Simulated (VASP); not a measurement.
HfSi2B4, 7 atoms in the cell. The typed cell holds 7 atoms: a = 6.018 Å, b = 3.957 Å, c = 3.957 Å, α = 105.21°, β = 90.00°, γ = 90.00°. The cell was generated, and may not be a known phase.

- Program: VASP 6.6.1
- Task: single point
- Functional: PBE
- Potentials or basis: VASP PAW PBE potentials, release 64 (Hf_pv, Si, B)
- Cutoff: 500 eV
- k mesh: 2 × 4 × 4
- Occupations: gaussian, width 0.2 eV
- Spin: no spin polarisation
- Dipole correction: no
- Further INCAR settings: ALGO = Normal; EDIFF = 1e-06; NBANDS = 24

Potentials or basis: VASP PAW PBE potentials, release 64 (Hf_pv, Si, B).

Launch:

```sh
$ cat potpaw_PBE.64/Hf_pv/POTCAR potpaw_PBE.64/Si/POTCAR potpaw_PBE.64/B/POTCAR > POTCAR
$ mpirun -np 1 vasp_std > vasp.out
```

Hardware: 1 thread of Intel(R) Xeon(R) Processor (Emerald Rapids) (shared host).

Task: How long does it take, and how much memory?

Result: It took 24 s on 1 thread of Intel(R) Xeon(R) Processor (Emerald Rapids), with other jobs on the host, peak memory 0.21 GiB. Counts: scf iterations 14, k points 14.
